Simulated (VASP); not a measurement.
InP: relaxation of cell and atoms with PBE

The system is InP.

```
In P
1.0
     0.00000    2.97998    2.97998
     2.97998    0.00000    2.97998
     2.97998    2.97998    0.00000
In P
1 1
Direct
  0.00000 0.00000 0.00000
  0.25000 0.25000 0.25000
```

| Item | Value |
| --- | --- |
| Program | VASP 6.6.1 |
| Task | relaxation of cell and atoms |
| Functional | PBE |
| Potentials or basis | VASP PAW PBE potentials, release 64 (In_d, P) |
| Cutoff | 500 eV |
| k mesh | 10 × 10 × 10 |
| Occupations | gaussian, width 0.02 eV |
| Spin | no spin polarisation |
| Dipole correction | no |
| Further INCAR settings | ALGO = Normal; EDIFF = 1e-07; IBRION = 2; EDIFFG = -0.002; NSW = 100; ISIF = 3 |

```yaml
Relaxed_volume: 26.44 Å³/atom
Relaxed_cell: a = 4.213 Å, b = 4.213 Å, c = 4.213 Å, α = 60.00°, β = 60.00°, γ = 60.00°
Space_group_after_relaxing_to_0.1_Å: F-43m (No. 216)
Energy_gained_by_relaxing: 0.0 meV/atom
Ionic_steps: 3
Pressure_after_relaxing: 0.0 GPa
Band_gap_on_the_k_mesh: 0.44 eV
```

Final structure:
```yaml
crystal:
  lattice:
    - [0.00000, 2.97895, 2.97895]
    - [2.97895, 0.00000, 2.97895]
    - [2.97895, 2.97895, 0.00000]
  atoms:
    - { symbol: In, position: [0.00000, 0.00000, 0.00000] }
    - { symbol: P, position: [0.25000, 0.25000, 0.25000] }
```

Levels at points of the mesh, in eV from the valence-band top:
```csv
k point,band 5,band 6,band 7,band 8,band 9,band 10,band 11,band 12,band 13
"(0.00, 0.00, 0.00)",-13.97,-11.19,0.00,0.00,0.00,0.44,4.09,4.09,4.09
"(0.50, 0.00, 0.00)",-13.96,-9.62,-5.48,-0.90,-0.90,1.38,4.80,4.80,6.99
"(0.50, 0.50, 0.00)",-13.94,-9.03,-5.54,-2.16,-2.16,1.85,2.26,8.91,9.27
```

Run time: 51 s on 1 thread of Intel Xeon 8481C (shared host), peak memory 0.2 GiB.

Caveat: semilocal functionals underestimate gaps, and a narrow one can read as zero; spin-orbit coupling is left out, which moves the levels of the heavy elements.
